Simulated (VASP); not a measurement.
# Ta3N in VASP: a series of runs, part 2 of 2

VASP 6.6.1. Earlier steps stand in the parts before.

### Step 4. Single point, PBE

The input, INCAR:

```
SYSTEM = Ta3N
PREC = Accurate ; ENCUT = 520
EDIFF = 1E-6 ; ISMEAR = 0
SIGMA = 0.1 ; LREAL = .False.
LASPH = .True. ; NELM = 80
ALGO = Normal ; ISIF = 2
LWAVE = .False. ; LCHARG = .False.
LDIPOL = .True. ; IDIPOL = 3
DIPOL = 0.5 0.5 0.362 ; GGA = PE
NBANDS = 27
```

The input, KPOINTS:

```
Automatic mesh
0
Gamma
  10 10 1
  0 0 0
```

The input, POSCAR:

```
Ta3N
1.0
    2.8743098524      0.0000000000      0.0000000000
   -0.9581032841      2.7099253172      0.0000000000
    0.0000000000      0.0000000000     20.0266897040
Ta N
3 1
Direct
    0.5000000000      0.5000000000      0.1997334587
    0.0000000000      0.0000000000      0.3127671377
    0.5000000000      0.5000000000      0.4257663064
    0.6666666667      0.6666666667      0.5103549870
```

Potentials or basis: VASP PAW PBE potentials, release 64 (Ta_pv, N).

Started as:

```console
cat potpaw_PBE.64/Ta_pv/POTCAR potpaw_PBE.64/N/POTCAR > POTCAR
mpirun -np 1 vasp_std > vasp.out
```

OUTCAR:

```text
SYSTEM = Ta3N
   PREC = Accurate
   ENCUT = 520
   EDIFF = 1E-6
   ISMEAR = 0
   LREAL = .False.
   LASPH = .True.
   NELM = 80
   ISIF = 2
   GGA = PE

 ion  position               nearest neighbor table
   1  0.500  0.500  0.200-   2 2.81   2 2.81   2 3.26   2 3.26
   2  0.000  0.000  0.313-   3 2.81   3 2.81   1 2.81   1 2.81   3 3.26   3 3.26   1 3.26   1 3.26

   3  0.500  0.500  0.426-   4 1.78   2 2.81   2 2.81   2 3.26   2 3.26
   4  0.667  0.667  0.510-   3 1.78

  LATTYP: Found a base centered orthorhombic cell.
 ALAT       =     3.3189671341
 B/A-ratio  =     1.4142135623
 C/A-ratio  =     6.0340126596

  Lattice vectors:

 A1 = (   2.8743098524,   0.0000000000,   0.0000000000)
 A2 = (  -0.9581032841,   2.7099253172,   0.0000000000)
 A3 = (   0.0000000000,   0.0000000000,  20.0266897040)

Analysis of symmetry for initial positions (statically):
=====================================================================
 Subroutine PRICEL returns:
 Original cell was already a primitive cell.

 Routine SETGRP: Setting up the symmetry group for a
 base centered orthorhombic supercell.

 Subroutine GETGRP returns: Found  2 space group operations
 (whereof  2 operations were pure point group operations)
 out of a pool of  8 trial point group operations.

The static configuration has the point symmetry C_1h.

Analysis of symmetry for dynamics (positions and initial velocities):
=====================================================================
 Subroutine PRICEL returns:
 Original cell was already a primitive cell.

 Routine SETGRP: Setting up the symmetry group for a
 base centered orthorhombic supercell.

 Subroutine GETGRP returns: Found  2 space group operations
 (whereof  2 operations were pure point group operations)
 out of a pool of  8 trial point group operations.

The dynamic configuration has the point symmetry C_1h.

 Subroutine INISYM returns: Found  2 space group operations
 (whereof  2 operations are pure point group operations),
 and found     1 'primitive' translations

----------------------------------------------------------------------------------------

                                     Primitive cell

  volume of cell :     155.9912

  direct lattice vectors                    reciprocal lattice vectors
     2.874309852  0.000000000  0.000000000     0.347909603  0.123004620  0.000000000
    -0.958103284  2.709925317  0.000000000     0.000000000  0.369013859  0.000000000
     0.000000000  0.000000000 20.026689704     0.000000000  0.000000000  0.049933365

  length of vectors
     2.874309852  2.874309852 20.026689704     0.369013859  0.369013859  0.049933365

  position of ions in fractional coordinates (direct lattice)
     0.500000000  0.500000000  0.199733459
     0.000000000  0.000000000  0.312767138
     0.500000000  0.500000000  0.425766306
     0.666666667  0.666666667  0.510354987

  ion indices of the primitive-cell ions
   primitive index   ion index
                 1           1
                 2           2
                 3           3
                 4           4

[... 29 lines left out ...]
  0.100000  0.000000  0.000000      4.000000
  0.200000  0.000000  0.000000      4.000000
  0.300000  0.000000  0.000000      4.000000
  0.400000  0.000000  0.000000      4.000000
  0.500000  0.000000  0.000000      2.000000
[... 16 lines left out ...]
  0.300000  0.300000  0.000000      2.000000
  0.400000  0.300000  0.000000      4.000000
 [... further k-points ...]
   k-points           NKPTS =     31   k-points in BZ     NKDIM =     31   number of bands    NBANDS=     27
   number of dos      NEDOS =    301   number of ions     NIONS =      4
   total plane-waves  NPLWV =  86400
   dimension x,y,z NGX =    24 NGY =   24 NGZ =  150
   dimension x,y,z NGXF=    48 NGYF=   48 NGZF=  300
   ions per type =               3   1
   NGX,Y,Z   is equivalent  to a cutoff of  13.88, 13.88, 12.45 a.u.
   NGXF,Y,Z  is equivalent  to a cutoff of  27.76, 27.76, 24.90 a.u.
 SYSTEM =  Ta3N
   PREC   = accura    normal or accurate (medium, high low for compatibility)
   ISTART =      0    job   : 0-new  1-cont  2-samecut
   ICHARG =      2    charge: 1-file 2-atom 10-const
   ISPIN  =      1    spin polarized calculation?
   LNONCOLLINEAR =      F non collinear calculations
   LSORBIT =      F    spin-orbit coupling
   LASPH  =      T    aspherical Exc in radial PAW
   ENCUT  =  520.0 eV  38.22 Ry    6.18 a.u.   5.34  5.34 37.24*2*pi/ulx,y,z
   NELM   =     80;   NELMIN=  2; NELMDL= -5     # of ELM steps
   EDIFF  = 0.1E-05   stopping-criterion for ELM
   LREAL  =      F    real-space projection
   EDIFFG = 0.1E-04   stopping-criterion for IOM
   NSW    =      0    number of steps for IOM
   IBRION =     -1    ionic relax: 0-MD 1-quasi-New 2-CG
   NFREE  =      0    steps in history (QN), initial steepest desc. (CG)
   ISIF   =      2    stress and relaxation
   ISYM   =      2    0-nonsym 1-usesym 2-fastsym
   POTIM  = 0.5000    time-step for ionic-motion
   TEBEG  =    0.0;   TEEND  =   0.0 temperature during run
   PSTRESS=    0.0 pullay stress
   NELECT =      38.0000    total number of electrons
   NUPDOWN=      -1.0000    fix difference up-down
   EMIN   =  10.00;   EMAX   =-10.00  energy-range for DOS
   EFERMI =   0.00;   METHOD = LEGACY
   ISMEAR =     0;   SIGMA  =   0.10  broadening in eV -4-tet -1-fermi 0-gaus
   EFERMI_NEDOS =   21; number of points for ismear=-14 and -15
   IALGO  =     38    algorithm
   IMIX   =      4    mixing-type and parameters
     AMIX     =   0.40;   BMIX     =  1.00
     AMIX_MAG =   1.60;   BMIX_MAG =  1.00
  volume/ion in A,a.u.               =      39.00       263.17
  Fermi-wavevector in a.u.,A,eV,Ry     =   1.022436  1.932123 14.223187  1.045375
  Thomas-Fermi vector in A             =   2.156115
   LORBIT       =      0    0 simple, 1 ext, 2 COOP (PROOUT), +10 PAW based schemes
   GGA     = PE    functional components
   LHFCALC =     F    Hartree Fock is set to
   AEXX    =    0.0000 exact exchange contribution
   IVDW    =     0    specifies the selected vdW correction
   LEPSILON=     F    determine dielectric tensor
   LRPA    =     F    only Hartree local field effects (RPA)
 non-spin polarized calculation
 Gauss-broadening in eV      SIGMA  =   0.10
  energy-cutoff  :      520.00
  volume of cell :      155.99
 maximum number of plane-waves:      4238
 NGX is ok and might be reduce to    24

 dipolmoment           0.000000      0.000000     -0.243820 electrons x Angstroem

 number of electron      37.9999995 magnetization

 dipolmoment           0.000000      0.000000      0.143540 electrons x Angstroem

 Free energy of the ion-electron system (eV)
  ---------------------------------------------------
  ext. energy  EPLUGINS =         0.00000000
  ---------------------------------------------------
  free energy    TOTEN  =       -40.00414418 eV

  energy without entropy =      -39.98257550  energy(sigma->0) =      -39.99335984

 E-fermi :  -1.8991     XC(G=0):  -5.8809

 val. band max:       -1.9160029444   @ k =  -0.4000   0.4000   0.0000
 cond. band min:      -1.8944151726   @ k =  -0.4000   0.3000   0.0000
 fundamental gap:      0.0215877718
 Fermi energy:        -1.8990892394

 k-point     1 :       0.0000    0.0000    0.0000
  band No.  band energies     occupation
      1     -36.2744      2.00000
      2     -35.7586      2.00000
      3     -35.5838      2.00000
      4     -35.3522      2.00000
      5     -35.3262      2.00000
      6     -35.2071      2.00000
[... 709 lines left out ...]
     26       3.3213      0.00000
     27       3.4454      0.00000

 [... further k-points ...]

------------------------ aborting loop because EDIFF is reached ----------------------------------------

 vacuum level on the upper side and lower side of the slab       (xc-potential included)         1.577        -1.755

  FORCE on cell =-STRESS in cart. coord.  units (eV):
  Direction    XX          YY          ZZ          XY          YZ          ZX
  --------------------------------------------------------------------------------------
  -------------------------------------------------------------------------------------
  Total        1.3073287      1.4175855      1.7676308      0.1559266      1.8956170      1.3404050
  in kB       13.4275041     14.5599457     18.1552432      1.6015142     19.4697823     13.7672293
  external PRESSURE =      15.3808977 kB  Pullay stress =       0.0000000 kB

 VOLUME and BASIS-vectors are now :
 -----------------------------------------------------------------------------
  energy-cutoff  :      520.00
  volume of cell :      155.99
      direct lattice vectors                 reciprocal lattice vectors
     2.874309852  0.000000000  0.000000000     0.347909603  0.123004620  0.000000000
    -0.958103284  2.709925317  0.000000000     0.000000000  0.369013859  0.000000000
     0.000000000  0.000000000 20.026689704     0.000000000  0.000000000  0.049933365

 POSITION                                       TOTAL-FORCE (eV/Angst)
 -----------------------------------------------------------------------------------
      0.95810      1.35496      4.00000         0.009558      0.013517      0.220119
      0.00000      0.00000      6.26369         0.108330      0.153202     -1.018536
      0.95810      1.35496      8.52669        -1.079879     -1.527179      0.513441
      1.27747      1.80662     10.22072         0.961991      1.360461      0.284976
 -----------------------------------------------------------------------------------
    total drift:                               -0.000016     -0.000023      0.000043

  FREE ENERGIE OF THE ION-ELECTRON SYSTEM (eV)
  ---------------------------------------------------
  free  energy   TOTEN  =       -40.0041441820 eV

  energy  without entropy=      -39.9825754959  energy(sigma->0) =      -39.99335984

 vacuum level on the upper side and lower side of the slab         6.252         2.848
```

Wall time 5 min (1 thread of Intel Xeon 6975P-C (Granite Rapids), shared host); peak memory 0.33 GiB.

Results:

| Item | Value |
| --- | --- |
| Free energy | -40.0041 eV |
| Largest force | 1.940 eV/Å |
| Band gap on the k mesh | zero (bands 19 and 20 overlap by 0.44 eV) |

Forces on the atoms (eV/Å):
```
Ta   0.010  0.014  0.220
Ta   0.108  0.153 -1.019
Ta  -1.080 -1.527  0.513
N    0.962  1.360  0.285
```

Levels at points of the mesh, in eV from the Fermi level:
```csv
k point,band 15,band 16,band 17,band 18,band 19,band 20,band 21,band 22,band 23,band 24
"(0.00, 0.00, 0.00)",-1.55,-0.80,-0.45,0.01,0.12,0.73,1.29,1.39,2.33,3.22
"(0.50, 0.00, 0.00)",-1.90,-1.47,-1.02,-0.33,0.06,1.06,1.58,3.13,3.53,3.87
"(0.50, 0.50, 0.00)",-2.77,-1.45,-0.86,-0.73,-0.14,2.03,2.22,2.73,3.77,5.46
```

Caveat: spin-orbit coupling is left out, which moves the levels of the heavy elements.

### Step 5. Summary

| cell | gap on the mesh (eV) | largest force (eV/Å) |
| --- | --- | --- |
| as given, atomic positions A | none | 3.39 |
| as given, atomic positions B | none | 3.56 |
| as given, atomic positions C | none | 1.94 |

Alike in all rows: task single point; level PBE; potentials or basis VASP PAW PBE potentials, release 64 (Ta_pv, N); no spin polarisation; k mesh 10 × 10 × 1; cutoff (eV) 520; smearing gaussian 0.1 eV.

Caveats: spin-orbit coupling is left out, which moves the levels of the heavy elements.

Absolute energies hang on the potentials; compare differences alone.

The gap in the log of VASP goes by the Fermi energy; the results here count the filled bands.